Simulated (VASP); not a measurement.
# MgMo (L11 type): single point with PBEsol

Crystal: MgMo (L11 type).

```
CELL_PARAMETERS angstrom
1.40785 -0.81282 4.87623
0.00000 1.62565 4.87623
-1.40785 -0.81282 4.87623
ATOMIC_POSITIONS crystal
Mg 0.00000 0.00000 0.00000
Mo 0.50000 0.50000 0.50000
```

```yaml
Program: VASP 6.6.1
Task: single point
Functional: PBEsol
Potentials_or_basis: VASP PAW PBE potentials, release 64 (Mg, Mo_sv)
Cutoff: 520 eV
k_mesh: 10 × 10 × 10
Occupations: fermi-dirac, width 0.03 eV
Spin: no spin polarisation
Dipole_correction: no
Further_INCAR_settings: ALGO = Normal; EDIFF = 1e-06; NBANDS = 15
```

- Pressure: 0.1 GPa
- Band gap on the k mesh: zero (bands 8 and 9 overlap by 1.46 eV)

Stress tensor (GPa, compression positive):
```
 0.42  0.00  0.00
 0.00  0.42  0.00
 0.00  0.00 -0.59
```

Levels at points of the mesh, in eV from the Fermi level:
```tsv
k point	band 6	band 7	band 8	band 9	band 10	band 11
(0.00, 0.00, 0.00)	-3.66	-0.79	-0.17	-0.17	2.25	2.25
(0.50, 0.00, 0.00)	-3.20	-1.46	-0.11	1.22	3.89	4.38
(0.50, 0.50, 0.00)	-3.33	-0.67	-0.56	1.28	2.33	4.38
(0.50, 0.50, 0.50)	-5.35	-2.10	-0.17	-0.17	2.30	2.30
```

Run time: 2.1 min on 1 thread of Intel Xeon 8481C (shared host), peak memory 0.28 GiB.

Caveat: the PAW data sets were made with another functional, which shifts forces and pressure a little.
